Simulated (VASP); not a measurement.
# TiAl3 (P1) in VASP: notebook

Runs on TiAl3. Level: PBEsol. Tasks: single point.

Program: VASP 6.6.1. These are calculated values, not measurements. Logs are shortened: lines on timing, memory, paths and dates and some standing lists are left out, and cuts for length are marked.

### 1 The cell of the first run

The typed cell holds 4 atoms: a = 2.781 Å, b = 4.671 Å, c = 4.893 Å, α = 90.00°, β = 90.00°, γ = 90.00°.

### 2 Single point, PBEsol (atom 4 (Al) moved -0.060 Å along Cartesian [1 1 0])

Contents of INCAR:

```
SYSTEM = TiAl3
PREC = Accurate
ENCUT = 500
EDIFF = 1E-6
ISMEAR = 0
SIGMA = 0.15
LREAL = .FALSE.
LASPH = .TRUE.
NELM = 120
ALGO = Normal
ISIF = 2
LWAVE = .FALSE.
LCHARG = .FALSE.
GGA = PS
NBANDS = 18
GGA_COMPAT = .FALSE.
```

Contents of KPOINTS:

```
Automatic mesh
0
G
  18 10 10
  0 0 0
```

Contents of POSCAR:

```
TiAl3
1.0
    2.7813912058      0.0000000000      0.0000000000
    0.0000000000      4.6710700323      0.0000000000
    0.0000000000      0.0000000000      4.8934030395
Ti Al
1 3
Direct
    0.0000000000      0.5000000000      0.1631682049
    0.5000000000      0.5000000000      0.6640465240
    0.5000000000      0.0000000000      0.3331101826
   -0.0152536640     -0.0090828026      0.8396740885
```

Potentials or basis: VASP PAW PBE potentials, release 64 (Ti_sv, Al).

Run with:

```
> cat potpaw_PBE.64/Ti_sv/POTCAR potpaw_PBE.64/Al/POTCAR > POTCAR
> mpirun -np 1 vasp_std > vasp.out
```

OUTCAR:

```text
SYSTEM = TiAl3
   PREC = Accurate
   ENCUT = 500
   EDIFF = 1E-6
   ISMEAR = 0
   LREAL = .FALSE.
   LASPH = .TRUE.
   NELM = 120
   ISIF = 2
   GGA = PS

 ion  position               nearest neighbor table
   1  0.000  0.500  0.163-   4 2.79   2 2.81   2 2.81   2 2.82   2 2.82   3 2.84   3 2.84   3 2.84
                             3 2.84   4 2.86
   2  0.500  0.500  0.664-   4 2.80   1 2.81   1 2.81   1 2.82   1 2.82   4 2.84   3 2.84   3 2.84
                             4 2.87   4 2.91
   3  0.500  0.000  0.333-   4 2.77   4 2.81   4 2.82   2 2.84   2 2.84   1 2.84   1 2.84   1 2.84
                             1 2.84   4 2.86
   4  0.985  0.991  0.840-   3 2.77   1 2.79   2 2.80   3 2.81   3 2.82   2 2.84   1 2.86   3 2.86
                             2 2.87   2 2.91

  LATTYP: Found a simple orthorhombic cell.
 ALAT       =     2.7813912058
 B/A-ratio  =     1.6794005901
 C/A-ratio  =     1.7593364893

  Lattice vectors:

 A1 = (   2.7813912058,   0.0000000000,   0.0000000000)
 A2 = (   0.0000000000,   4.6710700323,   0.0000000000)
 A3 = (   0.0000000000,   0.0000000000,   4.8934030395)

Analysis of symmetry for initial positions (statically):
=====================================================================
 Subroutine PRICEL returns:
 Original cell was already a primitive cell.

 Routine SETGRP: Setting up the symmetry group for a
 simple orthorhombic supercell.

 Subroutine GETGRP returns: Found  1 space group operations
 (whereof  1 operations were pure point group operations)
 out of a pool of  8 trial point group operations.

The static configuration has the point symmetry C_1 .

Analysis of symmetry for dynamics (positions and initial velocities):
=====================================================================
 Subroutine PRICEL returns:
 Original cell was already a primitive cell.

 Routine SETGRP: Setting up the symmetry group for a
 simple orthorhombic supercell.

 Subroutine GETGRP returns: Found  1 space group operations
 (whereof  1 operations were pure point group operations)
 out of a pool of  8 trial point group operations.

The dynamic configuration has the point symmetry C_1 .

 Subroutine INISYM returns: Found  1 space group operations
 (whereof  1 operations are pure point group operations),
 and found     1 'primitive' translations

----------------------------------------------------------------------------------------

                                     Primitive cell

  volume of cell :      63.5755

  direct lattice vectors                    reciprocal lattice vectors
     2.781391206  0.000000000  0.000000000     0.359532308  0.000000000  0.000000000
     0.000000000  4.671070032  0.000000000     0.000000000  0.214083710  0.000000000
     0.000000000  0.000000000  4.893403039     0.000000000  0.000000000  0.204356762

  length of vectors
     2.781391206  4.671070032  4.893403039     0.359532308  0.214083710  0.204356762

  position of ions in fractional coordinates (direct lattice)
     0.000000000  0.500000000  0.163168205
     0.500000000  0.500000000  0.664046524
     0.500000000  0.000000000  0.333110183
     0.984746336  0.990917197  0.839674088

  ion indices of the primitive-cell ions
   primitive index   ion index
                 1           1
                 2           2
                 3           3
                 4           4

----------------------------------------------------------------------------------------

 KPOINTS: Automatic mesh

Automatic generation of k-mesh.
 Grid dimensions read from file:
 generate k-points for:   18   10   10

 Generating k-lattice:

  Cartesian coordinates                     Fractional coordinates (reciprocal lattice)
     0.019974017  0.000000000  0.000000000     0.055555556  0.000000000  0.000000000
     0.000000000  0.021408371  0.000000000     0.000000000  0.100000000  0.000000000
     0.000000000  0.000000000  0.020435676     0.000000000  0.000000000  0.100000000

  Length of vectors
     0.019974017  0.021408371  0.020435676

  Shift w.r.t. Gamma in fractional coordinates (k-lattice)
     0.000000000  0.000000000  0.000000000

 Subroutine IBZKPT returns following result:
 ===========================================

 Found    904 irreducible k-points:

 Following reciprocal coordinates:
            Coordinates               Weight
  0.000000  0.000000  0.000000      1.000000
  0.055556  0.000000  0.000000      2.000000
  0.111111  0.000000  0.000000      2.000000
  0.166667  0.000000  0.000000      2.000000
  0.222222  0.000000  0.000000      2.000000
  0.277778  0.000000  0.000000      2.000000
[... 16 lines left out ...]
  0.333333 -0.100000  0.000000      2.000000
  0.388889  0.100000  0.000000      2.000000
 [... further k-points ...]
   k-points           NKPTS =    904   k-points in BZ     NKDIM =    904   number of bands    NBANDS=     18
   number of dos      NEDOS =    301   number of ions     NIONS =      4
   total plane-waves  NPLWV =  25920
   dimension x,y,z NGX =    20 NGY =   36 NGZ =   36
   dimension x,y,z NGXF=    40 NGYF=   72 NGZF=   72
   ions per type =               1   3
   NGX,Y,Z   is equivalent  to a cutoff of  11.95, 12.81, 12.23 a.u.
   NGXF,Y,Z  is equivalent  to a cutoff of  23.91, 25.63, 24.46 a.u.
 SYSTEM =  TiAl3
   PREC   = accura    normal or accurate (medium, high low for compatibility)
   ISTART =      0    job   : 0-new  1-cont  2-samecut
   ICHARG =      2    charge: 1-file 2-atom 10-const
   ISPIN  =      1    spin polarized calculation?
   LNONCOLLINEAR =      F non collinear calculations
   LSORBIT =      F    spin-orbit coupling
   LASPH  =      T    aspherical Exc in radial PAW
   ENCUT  =  500.0 eV  36.75 Ry    6.06 a.u.   5.07  8.52  8.92*2*pi/ulx,y,z
   NELM   =    120;   NELMIN=  2; NELMDL= -5     # of ELM steps
   EDIFF  = 0.1E-05   stopping-criterion for ELM
   LREAL  =      F    real-space projection
   EDIFFG = 0.1E-04   stopping-criterion for IOM
   NSW    =      0    number of steps for IOM
   IBRION =     -1    ionic relax: 0-MD 1-quasi-New 2-CG
   NFREE  =      0    steps in history (QN), initial steepest desc. (CG)
   ISIF   =      2    stress and relaxation
   ISYM   =      2    0-nonsym 1-usesym 2-fastsym
   POTIM  = 0.5000    time-step for ionic-motion
   TEBEG  =    0.0;   TEEND  =   0.0 temperature during run
   PSTRESS=    0.0 pullay stress
   NELECT =      21.0000    total number of electrons
   NUPDOWN=      -1.0000    fix difference up-down
   EMIN   =  10.00;   EMAX   =-10.00  energy-range for DOS
   EFERMI =   0.00;   METHOD = LEGACY
   ISMEAR =     0;   SIGMA  =   0.15  broadening in eV -4-tet -1-fermi 0-gaus
   EFERMI_NEDOS =   21; number of points for ismear=-14 and -15
   IALGO  =     38    algorithm
   IMIX   =      4    mixing-type and parameters
     AMIX     =   0.40;   BMIX     =  1.00
     AMIX_MAG =   1.60;   BMIX_MAG =  1.00
  volume/ion in A,a.u.               =      15.89       107.26
  Fermi-wavevector in a.u.,A,eV,Ry     =   1.131666  2.138538 17.424533  1.280667
  Thomas-Fermi vector in A             =   2.268365
   LORBIT       =      0    0 simple, 1 ext, 2 COOP (PROOUT), +10 PAW based schemes
   GGA     = PS    functional components
   LHFCALC =     F    Hartree Fock is set to
   AEXX    =    0.0000 exact exchange contribution
   IVDW    =     0    specifies the selected vdW correction
   LEPSILON=     F    determine dielectric tensor
   LRPA    =     F    only Hartree local field effects (RPA)
 non-spin polarized calculation
 Gauss-broadening in eV      SIGMA  =   0.15
  energy-cutoff  :      500.00
  volume of cell :       63.58
 maximum number of plane-waves:      1640
   NGX = 11   NGY = 17   NGZ = 17

 number of electron      20.9999999 magnetization

 Free energy of the ion-electron system (eV)
  ---------------------------------------------------
  ext. energy  EPLUGINS =         0.00000000
  ---------------------------------------------------
  free energy    TOTEN  =       -21.60043815 eV

  energy without entropy =      -21.57038084  energy(sigma->0) =      -21.58540949

 E-fermi :   8.2205     XC(G=0): -10.8100

 val. band max:        8.2192572134   @ k =  -0.1667  -0.3000   0.3000
 cond. band min:       8.2220166738   @ k =  -0.3889  -0.4000   0.2000
 fundamental gap:      0.0027594605
 Fermi energy:         8.2205445164

 k-point     1 :       0.0000    0.0000    0.0000
  band No.  band energies     occupation
      1     -47.9773      2.00000
      2     -24.4118      2.00000
      3     -24.4057      2.00000
      4     -23.9949      2.00000
      5      -2.0286      2.00000
      6       3.0222      2.00000
[... 10 lines left out ...]
     17      14.2802      0.00000
     18      14.5828      0.00000

 k-point     2 :       0.0556    0.0000    0.0000
  band No.  band energies     occupation
      1     -47.9752      2.00000
      2     -24.4098      2.00000
      3     -24.4038      2.00000
      4     -24.0115      2.00000
      5      -1.9684      2.00000
      6       3.0763      2.00000
[... 10 lines left out ...]
     17      14.2756      0.00000
     18      14.3715      0.00000

 k-point     3 :       0.1111    0.0000    0.0000
  band No.  band energies     occupation
      1     -47.9693      2.00000
      2     -24.4042      2.00000
      3     -24.3981      2.00000
      4     -24.0593      2.00000
      5      -1.7883      2.00000
      6       3.2381      2.00000
[... 10 lines left out ...]
     17      13.2597      0.00000
     18      14.2895      0.00000

 k-point     4 :       0.1667    0.0000    0.0000
  band No.  band energies     occupation
      1     -47.9601      2.00000
      2     -24.3954      2.00000
      3     -24.3893      2.00000
      4     -24.1319      2.00000
      5      -1.4897      2.00000
      6       3.5054      2.00000
[... 375 lines left out ...]
      4     -24.3563      2.00000
      5       0.1558      2.00000
      6       4.6283      2.00000
[... 10 lines left out ...]
     17      12.7952      0.00000
     18      13.4413      0.00000

 k-point    23 :       0.3333   -0.1000    0.0000
  band No.  band energies     occupation
      1     -47.9257      2.00000
      2     -24.3997      2.00000
      3     -24.3627      2.00000
      4     -24.3563      2.00000
      5       0.1559      2.00000
      6       4.6280      2.00000
[... 10 lines left out ...]
     17      12.7942      0.00000
     18      13.4347      0.00000

 k-point    24 :       0.3889    0.1000    0.0000
  band No.  band energies     occupation
      1     -47.9165      2.00000
      2     -24.4695      2.00000
      3     -24.3539      2.00000
      4     -24.3475      2.00000
      5       0.9005      2.00000
      6       4.8006      2.00000
[... 10 lines left out ...]
     17      12.3867      0.00000
     18      12.7974      0.00000

 [... further k-points ...]
[... 5 lines left out ...]
  --------------------------------------------------------------------------------------
  -------------------------------------------------------------------------------------
  Total        0.0167462      0.0463597      0.0820039      0.0095919     -0.0226059      0.0878043
  in kB        0.4220236      1.1683188      2.0665954      0.2417269     -0.5696957      2.2127733
  external PRESSURE =       1.2189793 kB  Pullay stress =       0.0000000 kB

 VOLUME and BASIS-vectors are now :
 -----------------------------------------------------------------------------
  energy-cutoff  :      500.00
  volume of cell :       63.58
      direct lattice vectors                 reciprocal lattice vectors
     2.781391206  0.000000000  0.000000000     0.359532308  0.000000000  0.000000000
     0.000000000  4.671070032  0.000000000     0.000000000  0.214083710  0.000000000
     0.000000000  0.000000000  4.893403039     0.000000000  0.000000000  0.204356762

 POSITION                                       TOTAL-FORCE (eV/Angst)
 -----------------------------------------------------------------------------------
      0.00000      2.33554      0.79845         0.015787     -0.100016      0.001168
      1.39070      2.33554      3.24945        -0.039685     -0.148846     -0.006150
      1.39070      0.00000      1.63004        -0.043794      0.011925      0.006364
      2.73896      4.62864      4.10886         0.067693      0.236937     -0.001382
 -----------------------------------------------------------------------------------
    total drift:                                0.000017     -0.000000      0.000079

  FREE ENERGIE OF THE ION-ELECTRON SYSTEM (eV)
  ---------------------------------------------------
  free  energy   TOTEN  =       -21.6004381501 eV

  energy  without entropy=      -21.5703808353  energy(sigma->0) =      -21.58540949
```

Run time: 7.7 min. Hardware: 1 thread of AMD EPYC 9R14 (Zen 4), shared host; peak memory 0.87 GiB.

What came out:

```yaml
Free_energy: -21.6004 eV
Pressure: 0.1 GPa
Largest_force: 0.246 eV/Å
Band_gap_on_the_k_mesh: zero (an odd number of electrons rules out a gap without spin polarisation)
```

Forces on the atoms (eV/Å):
```
Ti   0.016 -0.100  0.001
Al  -0.040 -0.149 -0.006
Al  -0.044  0.012  0.006
Al   0.068  0.237 -0.001
```

Caveat: the cell differs from its parent crystal (atom 4 (Al) moved -0.060 Å along Cartesian [1 1 0]); the PAW data sets were made with another functional, which shifts forces and pressure a little.

(Continued in part 2 of 2.)
